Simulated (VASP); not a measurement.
# Si16C17 (a cell with a defect) in VASP: further runs

The runs below take Si16C17 (a cell with a defect) through single point, with PBE.

Program: VASP 6.6.1. These are calculated values, not measurements. Logs are shortened: lines on timing, memory, paths and dates and some standing lists are left out, and cuts for length are marked.

## (1) The cell of the first run

The cell holds a defect, 33 atoms: a = 6.188 Å, b = 6.188 Å, c = 10.129 Å, α = 90.00°, β = 90.00°, γ = 120.00°.

## (2) Single point, PBE

INCAR reads:

```
PREC = Accurate
ENCUT = 520
EDIFF = 1E-6
ISMEAR = -1
SIGMA = 0.01
LREAL = Auto
LASPH = True
NELM = 120
ALGO = Normal
ISIF = 2
LWAVE = False
LCHARG = False
GGA = PE
NBANDS = 88
GGA_COMPAT = False
```

KPOINTS reads:

```
Automatic mesh
0
Gamma
  1 1 1
```

POSCAR reads:

```
Si16C17
1.0
    6.1879230300      0.0000000600      0.0000000000
   -3.0939615600      5.3588985100      0.0000000000
    0.0000000000      0.0000000000     10.1287833600
Si C
16 17
Direct
    0.3358191157      0.1669464309      0.9423378565
    0.1439906567      0.3175372678      0.4328427062
   -0.0188320606      0.0011776676      0.6890486006
   -0.0063772228     -0.0033913685      0.1933516525
    0.3465056595      0.6664563571      0.9512394191
    0.1611915346      0.8330435783      0.4419084544
   -0.0208218788      0.4918981011      0.6856309147
   -0.0013014703      0.4971809030      0.1947843023
    0.8382302740      0.1725653039      0.9456557278
    0.6526343562      0.3194035038      0.4377991751
    0.5087135832      0.0042568392      0.6918161591
    0.4973208904     -0.0054162306      0.1924976506
    0.8512209487      0.6739636778      0.9527876801
    0.6568163033      0.8210715229      0.4445351273
    0.4190991561      0.4306188987      0.6574371041
    0.4966194962      0.4920643609      0.1953379720
    0.3228156146      0.1516871385      0.7490169086
    0.1568284926      0.3270304499      0.2492739661
   -0.0089630443     -0.0063897458      0.5010377673
    0.0031984355      0.0054682879      0.0070603741
    0.4190782948      0.6964612164      0.7691131030
    0.1641462983      0.8325751984      0.2535197870
   -0.0155396312      0.4978403670      0.5007205525
    0.0126155325      0.5038992611      0.0085312319
    0.8360207639      0.1849768097      0.7573254089
    0.6655692977      0.3252330599      0.2525570850
    0.4958465006     -0.0090395498      0.5053997917
    0.5030736560      0.0006057159      0.0035948049
    0.8777752505      0.6985153647      0.7712097023
    0.6599877364      0.8248713709      0.2531867756
    0.4715771071      0.4754185897      0.4804113018
    0.5104017645      0.4962478697      0.0076586691
    0.6575701935      0.7140433717      0.7224543896
```

Potentials or basis: VASP PAW PBE potentials, release 64 (Si, C).

Launch:

```console
$ cat potpaw_PBE.64/Si/POTCAR potpaw_PBE.64/C/POTCAR > POTCAR
$ mpirun -np 1 vasp_gam > vasp.out
```

OUTCAR:

```text
PREC = Accurate
   ENCUT = 520
   EDIFF = 1E-6
   ISMEAR = -1
   LREAL = Auto
   LASPH = True
   NELM = 120
   ISIF = 2
   GGA = PE

 ion  position               nearest neighbor table
   1  0.336  0.167  0.942-  32 1.89  28 1.89  20 1.90  17 1.96  13 3.03   5 3.06   9 3.09   9 3.10
                            16 3.10  12 3.10  11 3.11   5 3.13   4 3.13
   2  0.144  0.318  0.433-  31 1.82  18 1.86  19 1.87  23 1.95  15 2.72   4 2.97   8 2.98  14 3.05
                            10 3.05   6 3.05  16 3.06   3 3.10   6 3.14   7 3.14  10 3.14  14 3.15
   3  0.981  0.001  0.689-  29 1.85  25 1.90  19 1.91  33 1.93  17 1.93  15 2.70  11 2.93  14 3.03
                             7 3.04   9 3.10   2 3.10   6 3.12   7 3.15
   4  0.994  0.997  0.193-  18 1.86  20 1.89  30 1.89  22 1.89   2 2.97  13 2.99  12 3.06   9 3.07
                             6 3.08   8 3.08  16 3.09  16 3.10   8 3.11  14 3.12  12 3.12   1 3.13
   5  0.347  0.666  0.951-  28 1.87  32 1.88  24 1.88  21 1.89  12 3.01  16 3.02   1 3.06  13 3.09
                             9 3.09   8 3.09  13 3.10   9 3.10   1 3.13
   6  0.161  0.833  0.442-  19 1.87  23 1.89  27 1.91  22 1.91  10 3.03   2 3.05   7 3.07   4 3.08
                             8 3.08  14 3.08  12 3.10  14 3.10   3 3.12   2 3.14  11 3.14
   7  0.979  0.492  0.686-  25 1.80  23 1.87  29 1.89  21 2.51  15 2.94  11 2.97   3 3.04  10 3.06
                             6 3.07   2 3.14   9 3.14   3 3.15
   8  0.999  0.497  0.195-  18 1.84  26 1.88  24 1.89  22 1.89   2 2.98  13 3.01   9 3.06  12 3.08
                             4 3.08  10 3.08   6 3.08  16 3.09   5 3.09  16 3.10   4 3.11  12 3.11
   9  0.838  0.173  0.946-  20 1.89  24 1.89  28 1.89  25 1.91  13 3.06   8 3.06   4 3.07   5 3.09
                             1 3.09   1 3.10  12 3.10   3 3.10   5 3.10  11 3.12  13 3.13   7 3.14
  10  0.653  0.319  0.438-  31 1.86  26 1.88  27 1.89  23 1.89  15 2.92  16 3.02   6 3.03  12 3.03
                             2 3.05   7 3.06  11 3.08   8 3.08  14 3.09  14 3.10   2 3.14
  11  0.509  0.004  0.692-  21 1.87  25 1.88  17 1.88  27 1.89  33 2.41   3 2.93   7 2.97  15 2.98
                            14 3.07  10 3.08   1 3.11   9 3.12   6 3.14
  12  0.497  0.995  0.192-  26 1.87  30 1.88  22 1.89  28 1.91   5 3.01  10 3.03   4 3.06  16 3.08
                             8 3.08   9 3.10   1 3.10   6 3.10   8 3.11  16 3.11  14 3.12   4 3.12
  13  0.851  0.674  0.953-  29 1.85  20 1.86  24 1.86  32 1.91   4 2.99   8 3.01   1 3.03   9 3.06
                             5 3.09   5 3.10  16 3.11   9 3.13
  14  0.657  0.821  0.445-  27 1.88  19 1.88  31 1.89  30 1.94  15 3.02   3 3.03   2 3.05  11 3.07
                            16 3.08   6 3.08  10 3.09  10 3.10   6 3.10  12 3.12   4 3.12   2 3.15
  15  0.419  0.431  0.657-  33 1.76  17 1.78  31 1.82  21 2.00   3 2.70   2 2.72  10 2.92   7 2.94
                            11 2.98  14 3.02
  16  0.497  0.492  0.195-  30 1.88  26 1.89  18 1.90  32 1.90  10 3.02   5 3.02   2 3.06  14 3.08
                            12 3.08   4 3.09   8 3.09   8 3.10   1 3.10   4 3.10  13 3.11  12 3.11
  17  0.323  0.152  0.749-  15 1.78  11 1.88   3 1.93   1 1.96
  18  0.157  0.327  0.249-   8 1.84   4 1.86   2 1.86  16 1.90
  19  0.991  0.994  0.501-   2 1.87   6 1.87  14 1.88   3 1.91
  20  0.003  0.005  0.007-  13 1.86   9 1.89   4 1.89   1 1.90
  21  0.419  0.696  0.769-  33 1.50  11 1.87   5 1.89  15 2.00   7 2.51
  22  0.164  0.833  0.254-  12 1.89   8 1.89   4 1.89   6 1.91
  23  0.984  0.498  0.501-   7 1.87  10 1.89   6 1.89   2 1.95
  24  0.013  0.504  0.009-  13 1.86   5 1.88   9 1.89   8 1.89
  25  0.836  0.185  0.757-   7 1.80  11 1.88   3 1.90   9 1.91
  26  0.666  0.325  0.253-  12 1.87  10 1.88   8 1.88  16 1.89
  27  0.496  0.991  0.505-  14 1.88  10 1.89  11 1.89   6 1.91
  28  0.503  0.001  0.004-   5 1.87   9 1.89   1 1.89  12 1.91
  29  0.878  0.699  0.771-  33 1.50  13 1.85   3 1.85   7 1.89
  30  0.660  0.825  0.253-  16 1.88  12 1.88   4 1.89  14 1.94
  31  0.472  0.475  0.480-  15 1.82   2 1.82  10 1.86  14 1.89
  32  0.510  0.496  0.008-   5 1.88   1 1.89  16 1.90  13 1.91
  33  0.658  0.714  0.722-  29 1.50  21 1.50  15 1.76   3 1.93  11 2.41

  LATTYP: Found a hexagonal cell.
 ALAT       =     6.1879230300
 C/A-ratio  =     1.6368631786

  Lattice vectors:

 A1 = (   6.1879230300,   0.0000000600,   0.0000000000)
 A2 = (  -3.0939615600,   5.3588985100,   0.0000000000)
 A3 = (   0.0000000000,   0.0000000000,  10.1287833600)

Analysis of symmetry for initial positions (statically):
=====================================================================
 Subroutine PRICEL returns:
 Original cell was already a primitive cell.

 Routine SETGRP: Setting up the symmetry group for a
 hexagonal supercell.

 Subroutine GETGRP returns: Found  1 space group operations
 (whereof  1 operations were pure point group operations)
 out of a pool of 24 trial point group operations.

The static configuration has the point symmetry C_1 .

Analysis of symmetry for dynamics (positions and initial velocities):
=====================================================================
 Subroutine PRICEL returns:
 Original cell was already a primitive cell.

 Routine SETGRP: Setting up the symmetry group for a
 hexagonal supercell.

 Subroutine GETGRP returns: Found  1 space group operations
 (whereof  1 operations were pure point group operations)
 out of a pool of 24 trial point group operations.

The dynamic configuration has the point symmetry C_1 .

 Subroutine INISYM returns: Found  1 space group operations
 (whereof  1 operations are pure point group operations),
 and found     1 'primitive' translations

----------------------------------------------------------------------------------------

                                     Primitive cell

  volume of cell :     335.8750

  direct lattice vectors                    reciprocal lattice vectors
     6.187923030  0.000000060  0.000000000     0.161605112  0.093302757  0.000000000
    -3.093961560  5.358898510  0.000000000    -0.000000002  0.186605511  0.000000000
     0.000000000  0.000000000 10.128783360     0.000000000  0.000000000  0.098728541

  length of vectors
     6.187923030  6.187923026 10.128783360     0.186605511  0.186605511  0.098728541

  position of ions in fractional coordinates (direct lattice)
     0.335819116  0.166946431  0.942337857
     0.143990657  0.317537268  0.432842706
     0.981167939  0.001177668  0.689048601
     0.993622777  0.996608632  0.193351652
     0.346505659  0.666456357  0.951239419
     0.161191535  0.833043578  0.441908454
[... 25 lines left out ...]
     0.510401765  0.496247870  0.007658669
     0.657570193  0.714043372  0.722454390

  ion indices of the primitive-cell ions
   primitive index   ion index
                 1           1
                 2           2
                 3           3
                 4           4
                 5           5
                 6           6
[... 25 lines left out ...]
                32          32
                33          33

----------------------------------------------------------------------------------------

 KPOINTS: Automatic mesh

Automatic generation of k-mesh.
 Grid dimensions read from file:
 generate k-points for:    1    1    1

 Generating k-lattice:

  Cartesian coordinates                     Fractional coordinates (reciprocal lattice)
     0.161605112  0.093302757  0.000000000     1.000000000  0.000000000  0.000000000
    -0.000000002  0.186605511  0.000000000     0.000000000  1.000000000  0.000000000
     0.000000000  0.000000000  0.098728541     0.000000000  0.000000000  1.000000000

  Length of vectors
     0.186605511  0.186605511  0.098728541

  Shift w.r.t. Gamma in fractional coordinates (k-lattice)
     0.000000000  0.000000000  0.000000000

 Subroutine IBZKPT returns following result:
 ===========================================

 Found      1 irreducible k-points:

 Following reciprocal coordinates:
            Coordinates               Weight
  0.000000  0.000000  0.000000      1.000000
   k-points           NKPTS =      1   k-points in BZ     NKDIM =      1   number of bands    NBANDS=     88
   number of dos      NEDOS =    301   number of ions     NIONS =     33
   total plane-waves  NPLWV = 184320
   dimension x,y,z NGX =    48 NGY =   48 NGZ =   80
   dimension x,y,z NGXF=    96 NGYF=   96 NGZF=  160
   ions per type =              16  17
   NGX,Y,Z   is equivalent  to a cutoff of  12.90, 12.90, 13.13 a.u.
   NGXF,Y,Z  is equivalent  to a cutoff of  25.79, 25.79, 26.26 a.u.
 SYSTEM =  unknown system
   PREC   = accura    normal or accurate (medium, high low for compatibility)
   ISTART =      0    job   : 0-new  1-cont  2-samecut
   ICHARG =      2    charge: 1-file 2-atom 10-const
   ISPIN  =      1    spin polarized calculation?
   LNONCOLLINEAR =      F non collinear calculations
   LSORBIT =      F    spin-orbit coupling
   LASPH  =      T    aspherical Exc in radial PAW
   ENCUT  =  520.0 eV  38.22 Ry    6.18 a.u.  11.51 11.51 18.83*2*pi/ulx,y,z
   NELM   =    120;   NELMIN=  2; NELMDL= -5     # of ELM steps
   EDIFF  = 0.1E-05   stopping-criterion for ELM
   LREAL  =      T    real-space projection
   EDIFFG = 0.1E-04   stopping-criterion for IOM
   NSW    =      0    number of steps for IOM
   IBRION =     -1    ionic relax: 0-MD 1-quasi-New 2-CG
   NFREE  =      0    steps in history (QN), initial steepest desc. (CG)
   ISIF   =      2    stress and relaxation
   ISYM   =      2    0-nonsym 1-usesym 2-fastsym
   POTIM  = 0.5000    time-step for ionic-motion
   TEBEG  =    0.0;   TEEND  =   0.0 temperature during run
   PSTRESS=    0.0 pullay stress
   NELECT =     132.0000    total number of electrons
   NUPDOWN=      -1.0000    fix difference up-down
   EMIN   =  10.00;   EMAX   =-10.00  energy-range for DOS
   EFERMI =   0.00;   METHOD = LEGACY
   ISMEAR =    -1;   SIGMA  =   0.01  broadening in eV -4-tet -1-fermi 0-gaus
   EFERMI_NEDOS =   21; number of points for ismear=-14 and -15
   IALGO  =     38    algorithm
   IMIX   =      4    mixing-type and parameters
     AMIX     =   0.40;   BMIX     =  1.00
     AMIX_MAG =   1.60;   BMIX_MAG =  1.00
  volume/ion in A,a.u.               =      10.18        68.68
  Fermi-wavevector in a.u.,A,eV,Ry     =   1.199150  2.266065 19.564648  1.437961
  Thomas-Fermi vector in A             =   2.335020
   LORBIT       =      0    0 simple, 1 ext, 2 COOP (PROOUT), +10 PAW based schemes
   GGA     = PE    functional components
   LHFCALC =     F    Hartree Fock is set to
   AEXX    =    0.0000 exact exchange contribution
   IVDW    =     0    specifies the selected vdW correction
   LEPSILON=     F    determine dielectric tensor
   LRPA    =     F    only Hartree local field effects (RPA)
 non-spin polarized calculation
  energy-cutoff  :      520.00
  volume of cell :      335.88
 maximum number of plane-waves:      4519
 NGX is ok and might be reduce to    48

 number of electron     132.0000001 magnetization

 Free energy of the ion-electron system (eV)
  ---------------------------------------------------
  ext. energy  EPLUGINS =         0.00000000
  ---------------------------------------------------
  free energy    TOTEN  =      -225.41805826 eV

  energy without entropy =     -225.41805826  energy(sigma->0) =     -225.41805826

 E-fermi :   9.1580     XC(G=0): -11.3375

 val. band max:        8.9192041376   @ k =   0.0000   0.0000   0.0000
 cond. band min:       9.7750205974   @ k =   0.0000   0.0000   0.0000
 fundamental gap:      0.8558164598
 Fermi energy:         9.1580344171

 k-point     1 :       0.0000    0.0000    0.0000
  band No.  band energies     occupation
      1      -8.0042      2.00000
      2      -6.6469      2.00000
      3      -6.0437      2.00000
      4      -4.8223      2.00000
      5      -4.6640      2.00000
      6      -3.9406      2.00000
[... 70 lines left out ...]
     77      12.7947      0.00000
     78      12.8961      0.00000
 [bands above 78 left out]

------------------------ aborting loop because EDIFF is reached ----------------------------------------

  FORCE on cell =-STRESS in cart. coord.  units (eV):
  Direction    XX          YY          ZZ          XY          YZ          ZX
  --------------------------------------------------------------------------------------
  -------------------------------------------------------------------------------------
  Total       17.3450502     37.4119572      5.2085542      6.8794758      5.4919986      7.3486197
  in kB       82.7386485    178.4609873     24.8456321     32.8161939     26.1977069     35.0540850
  external PRESSURE =      95.3484226 kB  Pullay stress =       0.0000000 kB

 VOLUME and BASIS-vectors are now :
 -----------------------------------------------------------------------------
  energy-cutoff  :      520.00
  volume of cell :      335.88
      direct lattice vectors                 reciprocal lattice vectors
     6.187923030  0.000000060  0.000000000     0.161605112  0.093302757  0.000000000
    -3.093961560  5.358898510  0.000000000    -0.000000002  0.186605511  0.000000000
     0.000000000  0.000000000 10.128783360     0.000000000  0.000000000  0.098728541

 POSITION                                       TOTAL-FORCE (eV/Angst)
 -----------------------------------------------------------------------------------
      1.56150      0.89465      9.54474        -0.004344     -0.006852      0.016119
     -0.09144      1.70165      4.38417         0.001083      0.001026      0.007533
      6.06775      0.00631      6.97922        -0.017380     -0.001607     -0.000867
      3.06499      5.34072      1.95842         0.008724      0.003983      0.006499
      0.08216      3.57147      9.63490        -0.001079      0.001809      0.001027
     -1.57996      4.46420      4.47599         0.006724     -0.007158      0.007020
[... 25 lines left out ...]
      1.62296      2.65934      0.07757         0.004235      0.003158     -0.008927
      1.85977      3.82649      7.31758         0.001510      0.001083     -0.025801
 -----------------------------------------------------------------------------------
    total drift:                               -0.013617      0.006967     -0.013860

  FREE ENERGIE OF THE ION-ELECTRON SYSTEM (eV)
  ---------------------------------------------------
  free  energy   TOTEN  =      -225.4180582578 eV

  energy  without entropy=     -225.4180582578  energy(sigma->0) =     -225.41805826
```

It took 100 s on 1 thread of Intel Xeon 8481C, shared host; peak memory 0.39 GiB.

What came out:

* Free energy: -225.4181 eV
* Pressure: 9.5 GPa
* Largest force: 0.038 eV/Å
* Band gap on the k mesh: 0.86 eV

Forces in eV/Å, atoms in the order of the input:
```
Si  -0.004 -0.007  0.016
Si   0.001  0.001  0.008
Si  -0.017 -0.002 -0.001
Si   0.009  0.004  0.006
Si  -0.001  0.002  0.001
Si   0.007 -0.007  0.007
Si  -0.003 -0.003 -0.010
Si  -0.001  0.003  0.010
Si   0.002 -0.008  0.000
Si   0.003  0.004  0.005
Si  -0.005  0.001 -0.001
Si  -0.006  0.007  0.006
Si   0.000  0.006  0.003
Si  -0.001  0.001  0.003
Si   0.006  0.010  0.004
Si   0.003 -0.003  0.005
C   -0.001 -0.005 -0.001
C    0.002 -0.002 -0.005
C    0.003  0.000 -0.002
C   -0.007 -0.004  0.002
C   -0.018  0.012  0.014
C    0.003 -0.002 -0.013
C   -0.010  0.004 -0.010
C    0.004  0.002 -0.006
C   -0.007 -0.015  0.011
C    0.002  0.002 -0.011
C   -0.004  0.000  0.002
C   -0.002 -0.001 -0.014
C    0.035 -0.007  0.013
C    0.000  0.004 -0.009
C    0.003 -0.002  0.002
C    0.004  0.003 -0.009
C    0.002  0.001 -0.026
```

Caveat: the k points lie up to 1.17 Å⁻¹ apart, too coarse for converged energies, forces and pressures.

[end of part 1 of 2]
